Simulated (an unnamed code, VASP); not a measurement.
O in VASP and in the unnamed code

```
O
1.0
     0.00000    1.60902    4.34020
     1.61453    0.00000    4.34020
     1.61453    1.60902    0.00000
O
2
Direct
  0.06751 0.06751 0.93249
  0.93249 0.93249 0.06751
```

Change from the starting cell: volume 11.275 Å^3 an atom, stretch along c over the lengths across it, relative to the relaxed cell 1.0000.

Alike in both runs: task single point; functional PBEsol; k mesh 22 × 22 × 22; occupations gaussian, width 0.15 eV; no spin polarisation.

|  | VASP | unnamed code |
| --- | --- | --- |
| version | VASP 6.6.1 | unnamed code |
| potentials or method | VASP PAW PBE potentials, release 64 (O) | scalar-relativistic, plane waves, PAW |
| plane-wave cutoff (eV) | 600 | 520 |
| valence electrons in the cell | 12 | 12 |

The unnamed code gave:

```
gap on the k mesh at the Fermi level (eV)                     : none
pressure (GPa)                                                : 10.4
traceless stress, the component that is largest in VASP (GPa) : 11.68
rms of the force components (eV/Å)                            : 1.527
```

Question: Estimate VASP's values.

Answer: gap on the k mesh at the Fermi level (eV): none; pressure (GPa): 15.6; traceless stress, the component that is largest in VASP (GPa): 22.46; rms of the force components (eV/Å): 2.672.

VASP's potentials were made for PBE, not for PBEsol. Atom by atom the forces differ by 1.145 eV/Å (rms over components). A gap of «none» marks a metal or a gap that the smearing closes.

Noted on VASP's run: the standard files for N, O and F lose accuracy on very short bonds; spin is off for a triplet molecule.

Time and hardware:

- unnamed code: 29 s of wall time on 1 thread of an Arm Neoverse V2, started by `dft run input.yaml --threads 1 --pin off --max-ram 2048MiB --backend cpu --events-out ev --progress --plain --runs-dir out`.

Each time is that of a single run on a shared host, so it is rough. A run may also have computed things that aren't shown. The unnamed code was a development build. These times show the scale of the cost.
